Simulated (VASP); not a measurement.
# Nb2WSe5 (P-6m2) in VASP: notebook

Nb2WSe5 is run at these levels: PBE; tasks: single point, relaxation of cell and atoms.

All numbers are computed with VASP 6.6.1; they aren't measurements. Logs are shortened: lines on timing, memory, paths and dates and some standing lists are left out, and cuts for length are marked.

## (1) The cell of the first run

The structure is hexagonal, space group P-6m2 (No. 187). Conventional cell: a = 3.399 Å, b = 3.399 Å, c = 17.475 Å, α = 90.00°, β = 90.00°, γ = 120.00°. Nb (site symmetry 3m) has 6 Se at 2.59 to 2.63 Å and 7 Nb at 3.40 to 3.51 Å within 3.6 Å. Within 3.4 Å of W (site symmetry -6m2) lie 6 Se at 2.56 Å and 6 W at 3.40 Å. Within 3.4 Å of Se (site symmetry 3m) lie 3 W at 2.56 Å and 7 Se at 3.29 to 3.40 Å. Within 3.5 Å of Se (site symmetry -6m2) lie 6 Nb at 2.63 Å and 8 Se at 3.40 to 3.45 Å. Se (site symmetry 3m) has 3 Nb at 2.59 Å and 7 Se at 3.40 to 3.45 Å within 3.5 Å.

## (2) Single point, PBE

INCAR

```
PREC = Accurate ; ENCUT = 500
EDIFF = 1E-6 ; ISMEAR = 0
SIGMA = 0.1 ; LREAL = F
LASPH = T ; NELM = 120
ALGO = Normal ; ISIF = 2
LWAVE = F ; LCHARG = F
GGA = PE ; NBANDS = 45
GGA_COMPAT = F
```

KPOINTS

```
regular mesh
0
Gamma
  6 6 1
```

POSCAR

```
Nb2WSe5
1.0
    3.3985191864      0.0000000000      0.0000000000
   -1.6992595932      2.9432039507      0.0000000000
    0.0000000000      0.0000000000     17.4754330792
Nb W Se
2 1 5
Direct
    0.3333333333      0.6666666667      0.6004095691
    0.3333333333      0.6666666667      0.3995904309
    0.0000000000      0.0000000000      0.0000000000
    0.3333333333      0.6666666667      0.9057821216
    0.3333333333      0.6666666667      0.0942178784
    0.0000000000      0.0000000000      0.5000000000
    0.0000000000      0.0000000000      0.6972591194
    0.0000000000      0.0000000000      0.3027408806
```

Potentials or basis: VASP PAW PBE potentials, release 64 (Nb_sv, W_sv, Se).

The run is started by

```sh
> cat potpaw_PBE.64/Nb_sv/POTCAR potpaw_PBE.64/W_sv/POTCAR potpaw_PBE.64/Se/POTCAR > POTCAR
> mpirun -np 1 vasp_std > vasp.out
```

OUTCAR:

```text
PREC = Accurate
   ENCUT = 500
   EDIFF = 1E-6
   ISMEAR = 0
   LREAL = F
   LASPH = T
   NELM = 120
   ISIF = 2
   GGA = PE

 ion  position               nearest neighbor table
   1  0.333  0.667  0.600-   7 2.59   7 2.59   7 2.59   6 2.63   6 2.63   6 2.63
   2  0.333  0.667  0.400-   8 2.59   8 2.59   8 2.59   6 2.63   6 2.63   6 2.63
   3  0.000  0.000  0.000-   4 2.56   5 2.56   4 2.56   5 2.56   4 2.56   5 2.56
   4  0.333  0.667  0.906-   3 2.56   3 2.56   3 2.56
   5  0.333  0.667  0.094-   3 2.56   3 2.56   3 2.56
   6  0.000  0.000  0.500-   1 2.63   2 2.63   1 2.63   2 2.63   1 2.63   2 2.63
   7  0.000  0.000  0.697-   1 2.59   1 2.59   1 2.59
   8  0.000  0.000  0.303-   2 2.59   2 2.59   2 2.59

  LATTYP: Found a hexagonal cell.
 ALAT       =     3.3985191864
 C/A-ratio  =     5.1420728031

  Lattice vectors:

 A1 = (   3.3985191864,   0.0000000000,   0.0000000000)
 A2 = (  -1.6992595932,   2.9432039507,   0.0000000000)
 A3 = (   0.0000000000,   0.0000000000,  17.4754330792)

Analysis of symmetry for initial positions (statically):
=====================================================================
 Subroutine PRICEL returns:
 Original cell was already a primitive cell.

 Routine SETGRP: Setting up the symmetry group for a
 hexagonal supercell.

 Subroutine GETGRP returns: Found 12 space group operations
 (whereof 12 operations were pure point group operations)
 out of a pool of 24 trial point group operations.

The static configuration has the point symmetry D_3h.

Analysis of symmetry for dynamics (positions and initial velocities):
=====================================================================
 Subroutine PRICEL returns:
 Original cell was already a primitive cell.

 Routine SETGRP: Setting up the symmetry group for a
 hexagonal supercell.

 Subroutine GETGRP returns: Found 12 space group operations
 (whereof 12 operations were pure point group operations)
 out of a pool of 24 trial point group operations.

The dynamic configuration has the point symmetry D_3h.

 Subroutine INISYM returns: Found 12 space group operations
 (whereof 12 operations are pure point group operations),
 and found     1 'primitive' translations

----------------------------------------------------------------------------------------

                                     Primitive cell

  volume of cell :     174.7986

  direct lattice vectors                    reciprocal lattice vectors
     3.398519186  0.000000000  0.000000000     0.294245801  0.169882892  0.000000000
    -1.699259593  2.943203951  0.000000000     0.000000000  0.339765785  0.000000000
     0.000000000  0.000000000 17.475433079     0.000000000  0.000000000  0.057223188

  length of vectors
     3.398519186  3.398519186 17.475433079     0.339765785  0.339765785  0.057223188

  position of ions in fractional coordinates (direct lattice)
     0.333333333  0.666666667  0.600409569
     0.333333333  0.666666667  0.399590431
     0.000000000  0.000000000  0.000000000
     0.333333333  0.666666667  0.905782122
     0.333333333  0.666666667  0.094217878
     0.000000000  0.000000000  0.500000000
     0.000000000  0.000000000  0.697259119
     0.000000000  0.000000000  0.302740881

  ion indices of the primitive-cell ions
   primitive index   ion index
                 1           1
                 2           2
                 3           3
                 4           4
                 5           5
                 6           6
                 7           7
                 8           8

----------------------------------------------------------------------------------------

 KPOINTS: regular mesh

Automatic generation of k-mesh.
 Grid dimensions read from file:
 generate k-points for:    6    6    1

 Generating k-lattice:

  Cartesian coordinates                     Fractional coordinates (reciprocal lattice)
     0.049040967  0.028313815  0.000000000     0.166666667  0.000000000  0.000000000
     0.000000000  0.056627631  0.000000000     0.000000000  0.166666667  0.000000000
     0.000000000  0.000000000  0.057223188     0.000000000  0.000000000  1.000000000

  Length of vectors
     0.056627631  0.056627631  0.057223188

  Shift w.r.t. Gamma in fractional coordinates (k-lattice)
     0.000000000  0.000000000  0.000000000

 Subroutine IBZKPT returns following result:
 ===========================================

 Found      7 irreducible k-points:

 Following reciprocal coordinates:
            Coordinates               Weight
  0.000000  0.000000  0.000000      1.000000
  0.166667  0.000000  0.000000      6.000000
  0.333333  0.000000  0.000000      6.000000
  0.500000  0.000000  0.000000      3.000000
  0.166667  0.166667  0.000000      6.000000
  0.333333  0.166667  0.000000     12.000000
  0.333333  0.333333  0.000000      2.000000
   k-points           NKPTS =      7   k-points in BZ     NKDIM =      7   number of bands    NBANDS=     45
[... 49 lines left out ...]
 Gauss-broadening in eV      SIGMA  =   0.10
  energy-cutoff  :      500.00
  volume of cell :      174.80
 maximum number of plane-waves:      4470
 NGX is ok and might be reduce to    28

 number of electron      70.0000004 magnetization

 Free energy of the ion-electron system (eV)
  ---------------------------------------------------
  ext. energy  EPLUGINS =         0.00000000
  ---------------------------------------------------
  free energy    TOTEN  =       -56.89839308 eV

  energy without entropy =      -56.88435646  energy(sigma->0) =      -56.89137477

 E-fermi :   6.0890     XC(G=0): -10.2780

 val. band max:        5.9952351861   @ k =   0.0000   0.0000   0.0000
 cond. band min:       6.1103582150   @ k =   0.1667   0.0000   0.0000
 fundamental gap:      0.1151230289
 Fermi energy:         6.0889597738

 k-point     1 :       0.0000    0.0000    0.0000
  band No.  band energies     occupation
      1     -68.2990      2.00000
      2     -49.3531      2.00000
      3     -49.3477      2.00000
      4     -32.4752      2.00000
      5     -32.4346      2.00000
      6     -32.4346      2.00000
[... 37 lines left out ...]
     44       8.8461      0.00000
     45       8.8542      0.00000

 k-point     2 :       0.1667    0.0000    0.0000
  band No.  band energies     occupation
      1     -68.2975      2.00000
      2     -49.3462      2.00000
      3     -49.3409      2.00000
      4     -32.4756      2.00000
      5     -32.4675      2.00000
      6     -32.4443      2.00000
[... 37 lines left out ...]
     44       8.6931      0.00000
     45       9.1150      0.00000

 k-point     3 :       0.3333    0.0000    0.0000
  band No.  band energies     occupation
      1     -68.2943      2.00000
      2     -49.3324      2.00000
      3     -49.3272      2.00000
      4     -32.5565      2.00000
      5     -32.4636      2.00000
      6     -32.4520      2.00000
[... 37 lines left out ...]
     44       9.0501      0.00000
     45       9.4773      0.00000

 k-point     4 :       0.5000    0.0000    0.0000
  band No.  band energies     occupation
      1     -68.2928      2.00000
      2     -49.3254      2.00000
      3     -49.3204      2.00000
      4     -32.5965      2.00000
      5     -32.4733      2.00000
      6     -32.4443      2.00000
[... 37 lines left out ...]
     44       9.2996      0.00000
     45       9.7510      0.00000

 k-point     5 :       0.1667    0.1667    0.0000
  band No.  band energies     occupation
      1     -68.2951      2.00000
      2     -49.3358      2.00000
      3     -49.3307      2.00000
      4     -32.5288      2.00000
      5     -32.4665      2.00000
      6     -32.4559      2.00000
[... 37 lines left out ...]
     44       8.6724      0.00000
     45       9.4136      0.00000

 k-point     6 :       0.3333    0.1667    0.0000
  band No.  band energies     occupation
      1     -68.2928      2.00000
      2     -49.3254      2.00000
      3     -49.3204      2.00000
      4     -32.5763      2.00000
      5     -32.4938      2.00000
      6     -32.4443      2.00000
[... 37 lines left out ...]
     44       9.1445      0.00000
     45       9.8456      0.00000

 k-point     7 :       0.3333    0.3333    0.0000
  band No.  band energies     occupation
      1     -68.2920      2.00000
      2     -49.3220      2.00000
      3     -49.3170      2.00000
      4     -32.5570      2.00000
      5     -32.5383      2.00000
      6     -32.4404      2.00000
[... 37 lines left out ...]
     44       9.6460      0.00000
     45       9.7151      0.00000

------------------------ aborting loop because EDIFF is reached ----------------------------------------

  FORCE on cell =-STRESS in cart. coord.  units (eV):
  Direction    XX          YY          ZZ          XY          YZ          ZX
  --------------------------------------------------------------------------------------
  -------------------------------------------------------------------------------------
  Total        0.0042170      0.0042170      1.4335619     -0.0000000      0.0000000      0.0000000
  in kB        0.0386525      0.0386525     13.1398078     -0.0000000      0.0000000      0.0000000
  external PRESSURE =       4.4057042 kB  Pullay stress =       0.0000000 kB

 VOLUME and BASIS-vectors are now :
 -----------------------------------------------------------------------------
  energy-cutoff  :      500.00
  volume of cell :      174.80
      direct lattice vectors                 reciprocal lattice vectors
     3.398519186  0.000000000  0.000000000     0.294245801  0.169882892  0.000000000
    -1.699259593  2.943203951  0.000000000     0.000000000  0.339765785  0.000000000
     0.000000000  0.000000000 17.475433079     0.000000000  0.000000000  0.057223188

 POSITION                                       TOTAL-FORCE (eV/Angst)
 -----------------------------------------------------------------------------------
     -0.00000      1.96214     10.49242        -0.000000     -0.000000     -0.094501
     -0.00000      1.96214      6.98302        -0.000000      0.000000      0.094501
      0.00000      0.00000      0.00000         0.000000      0.000000     -0.000000
     -0.00000      1.96214     15.82893         0.000000     -0.000000     -0.097084
     -0.00000      1.96214      1.64650         0.000000      0.000000      0.097084
      0.00000      0.00000      8.73772         0.000000      0.000000     -0.000000
      0.00000      0.00000     12.18491         0.000000      0.000000      0.156549
      0.00000      0.00000      5.29053         0.000000      0.000000     -0.156549
 -----------------------------------------------------------------------------------
    total drift:                                0.000001     -0.000000     -0.000000

  FREE ENERGIE OF THE ION-ELECTRON SYSTEM (eV)
  ---------------------------------------------------
  free  energy   TOTEN  =       -56.8983930773 eV

  energy  without entropy=      -56.8843564556  energy(sigma->0) =      -56.89137477
```

Wall time 2.4 min (1 thread of Intel Xeon 8481C, shared host); peak memory 0.32 GiB.

Results:

| Property | Result |
| --- | --- |
| Free energy | -56.8984 eV |
| Pressure | 0.4 GPa |
| Largest force | 0.157 eV/Å |
| Band gap on the k mesh | zero (bands 35 and 36 overlap by 0.04 eV) |

Forces on the atoms (eV/Å):
```
Nb   0.000  0.000 -0.095
Nb   0.000  0.000  0.095
W    0.000  0.000  0.000
Se   0.000  0.000 -0.097
Se   0.000  0.000  0.097
Se   0.000  0.000  0.000
Se   0.000  0.000  0.157
Se   0.000  0.000 -0.157
```

Levels at points of the mesh, in eV from the Fermi level:
```tsv
k point	band 32	band 33	band 34	band 35	band 36	band 37	band 38	band 39
(0.00, 0.00, 0.00)	-1.61	-1.12	-0.09	0.05	0.05	0.44	2.22	2.22
(0.50, 0.00, 0.00)	-1.39	-1.35	-1.13	-0.70	1.75	1.84	1.90	1.96
```

Caveat: spin-orbit coupling is left out, which moves the levels of the heavy elements; this functional lacks dispersion, which binds layers or chains, so the pressure and a relaxed spacing across them are unreliable.

## (3) Single point, PBE

This run uses another cell than the first one, of 54.53 Å³/atom.

INCAR

```
SYSTEM = Nb2WSe5
ALGO = Normal
EDIFF = 1E-6
ENCUT = 500
GGA = PE
GGA_COMPAT = .False.
ISIF = 2
ISMEAR = 0
LASPH = .True.
LCHARG = .False.
LREAL = .False.
LWAVE = .False.
NBANDS = 45
NELM = 120
PREC = Accurate
SIGMA = 0.15
```

KPOINTS

```
k-points
0
Gamma
  3 3 2
  0 0 0
```

POSCAR

```
Nb2WSe5
1.0
    8.4471756781      0.0000000000      0.0000000000
   -4.2235878390      7.3154687274      0.0000000000
    0.0000000000      0.0000000000      7.0590361149
Nb W Se
2 1 5
Direct
    0.6666666667      0.3333333333      0.8565963424
    0.6666666667      0.3333333333      0.1434036576
    0.0000000000      0.0000000000      0.5000000000
    0.1570959670      0.8429040330      0.5000000000
    0.1570959670      0.3141919340      0.5000000000
    0.6858080660      0.8429040330      0.5000000000
    0.6666666667      0.3333333333      0.5000000000
    0.3333333333      0.6666666667      0.5000000000
```

Potentials or basis: VASP PAW PBE potentials, release 64 (Nb_sv, W_sv, Se).

The run is started by

```sh
> cat potpaw_PBE.64/Nb_sv/POTCAR potpaw_PBE.64/W_sv/POTCAR potpaw_PBE.64/Se/POTCAR > POTCAR
> mpirun -np 1 vasp_std > vasp.out
```

Wall time 2.5 min (1 thread of Intel Xeon 8481C, shared host); peak memory 0.53 GiB.

The run converged. Its results:

- Free energy: -40.4881 eV
- Pressure: 0.0 GPa
- Largest force: 0.053 eV/Å
- Band gap on the k mesh: zero (bands 35 and 36 overlap by 0.03 eV)

Forces in eV/Å, atoms in the order of the input:
```
Nb   0.000  0.000  0.053
Nb   0.000  0.000 -0.053
W    0.000  0.000  0.000
Se   0.017 -0.010  0.000
Se   0.000  0.019  0.000
Se  -0.017 -0.010  0.000
Se   0.000  0.000  0.000
Se   0.000  0.000  0.000
```

Stress tensor (GPa, compression positive):
```
 0.03  0.00  0.00
 0.00  0.03  0.00
 0.00  0.00 -0.06
```

Levels at points of the mesh, in eV from the Fermi level:
```csv
k point,band 33,band 34,band 35,band 36,band 37,band 38,band 39,band 40
"(0.00, 0.00, 0.00)",-0.16,-0.09,-0.03,-0.03,1.12,1.12,1.15,1.15
"(0.00, 0.00, 0.50)",-0.57,-0.03,-0.01,-0.01,1.09,1.09,1.14,1.14
```

Caveat: the k points lie up to 0.45 Å⁻¹ apart; atoms lie so close that the PAW spheres overlap strongly, which falsifies energies and pressures; spin-orbit coupling is left out, which moves the levels of the heavy elements.

## (4) Relaxation of cell and atoms, PBE

This run uses another cell than the first one, of 22.82 Å³/atom.

INCAR

```
  PREC = Accurate
  ENCUT = 600
  EDIFF = 1E-6
  ISMEAR = 0
  SIGMA = 0.1
  LREAL = False
  LASPH = True
  NELM = 80
  ALGO = Normal
  ISIF = 3
  LWAVE = False
  LCHARG = False
  GGA = PE
  IBRION = 2
  NSW = 80
  EDIFFG = -0.001
```

KPOINTS

```
Automatic mesh
0
Gamma
  12 12 2
```

POSCAR

```
Nb2WSe5
1.0
    3.3912274298      0.0000000000      0.0000000000
   -1.6956137149      2.9368891042      0.0000000000
    0.0000000000      0.0000000000     18.3283469581
Nb W Se
2 1 5
Direct
    0.3333333333      0.6666666667      0.5961957575
    0.3333333333      0.6666666667      0.4038042425
    0.0000000000      0.0000000000      0.0000000000
    0.3333333333      0.6666666667      0.9098152141
    0.3333333333      0.6666666667      0.0901847859
    0.0000000000      0.0000000000      0.5000000000
    0.0000000000      0.0000000000      0.6893523152
    0.0000000000      0.0000000000      0.3106476848
```

The run is started by

```sh
> cat potpaw_PBE.64/Nb_sv/POTCAR potpaw_PBE.64/W_sv/POTCAR potpaw_PBE.64/Se/POTCAR > POTCAR
> mpirun -np 1 vasp_std > vasp.out
```

Wall time 1.9 h (1 thread of Intel Xeon Platinum 8259CL at 2.50GHz (Skylake/Cascade Lake), shared host); peak memory 0.58 GiB.

The run converged. Its results:

```yaml
Free_energy: -56.9133 eV
Energy_gained_by_relaxing: 0.0 meV/atom
Ionic_steps: 51
Pressure_after_relaxing: 0.0 GPa
Band_gap_on_the_k_mesh: zero (bands 35 and 36 overlap by 0.05 eV)
```

Final structure:
```cif
data_structure
_symmetry_space_group_name_H-M 'P 1'
_symmetry_Int_Tables_number 1
_cell_length_a 3.3915
_cell_length_b 3.3915
_cell_length_c 18.3254
_cell_angle_alpha 90.000
_cell_angle_beta 90.000
_cell_angle_gamma 120.000
_cell_volume 182.55
loop_
_atom_site_label
_atom_site_type_symbol
_atom_site_fract_x
_atom_site_fract_y
_atom_site_fract_z
_atom_site_occupancy
Nb1 Nb 0.33333 0.66667 0.59616 1
Nb2 Nb 0.33333 0.66667 0.40384 1
W1 W 0.00000 0.00000 0.00000 1
Se1 Se 0.33333 0.66667 0.90968 1
Se2 Se 0.33333 0.66667 0.09032 1
Se3 Se 0.00000 0.00000 0.50000 1
Se4 Se 0.00000 0.00000 0.68934 1
Se5 Se 0.00000 0.00000 0.31066 1
```

Levels at points of the mesh, in eV from the Fermi level:
| k point | band 32 | band 33 | band 34 | band 35 | band 36 | band 37 | band 38 | band 39 |
| --- | --- | --- | --- | --- | --- | --- | --- | --- |
| (0.00, 0.00, 0.00) | -1.59 | -1.10 | -0.19 | 0.09 | 0.09 | 0.35 | 2.26 | 2.26 |
| (0.50, 0.00, 0.00) | -1.33 | -1.32 | -1.10 | -0.69 | 1.80 | 1.90 | 1.90 | 1.97 |
| (0.00, 0.00, 0.50) | -1.59 | -0.89 | -0.30 | 0.09 | 0.09 | 0.37 | 2.26 | 2.26 |
| (0.50, 0.00, 0.50) | -1.33 | -1.32 | -1.10 | -0.69 | 1.80 | 1.89 | 1.90 | 1.98 |

Caveat: spin-orbit coupling is left out, which moves the levels of the heavy elements; this functional lacks dispersion, which binds layers or chains, so the pressure and a relaxed spacing across them are unreliable.

## (5) Overview

| task | cell | k mesh | cutoff (eV) | smearing | gap on the mesh (eV) | pressure (GPa) | largest force (eV/Å) |
| --- | --- | --- | --- | --- | --- | --- | --- |
| single point | a = 3.399, b = 3.399, c = 17.475 Å, angles 90.0, 90.0, 120.0°, 8 atoms, atomic positions A | 6 × 6 × 1 | 500 | gaussian 0.1 eV | none | 0.4 | 0.16 |
| single point | a = 8.447, b = 8.447, c = 7.059 Å, angles 90.0, 90.0, 120.0°, 8 atoms, atomic positions B | 3 × 3 × 2 | 500 | gaussian 0.15 eV | none | 0.0 | 0.05 |
| relaxation of cell and atoms | relaxed from a = 3.391, b = 3.391, c = 18.328 Å, angles 90.0, 90.0, 120.0°, 8 atoms, atomic positions C | 12 × 12 × 2 | 600 | gaussian 0.1 eV | none | 0.0 | - |

Alike in all rows: level PBE; potentials or basis VASP PAW PBE potentials, release 64 (Nb_sv, W_sv, Se); no spin polarisation.

Caveats: some runs use coarse meshes; spin-orbit coupling is left out, which moves the levels of the heavy elements; this functional lacks dispersion, which binds layers or chains, so the pressure and a relaxed spacing across them are unreliable (at least some runs); atoms lie so close that the PAW spheres overlap strongly, which falsifies energies and pressures (at least some runs).

Absolute energies hang on the potentials; compare differences alone.

The gap in the log of VASP goes by the Fermi energy; the results here count the filled bands.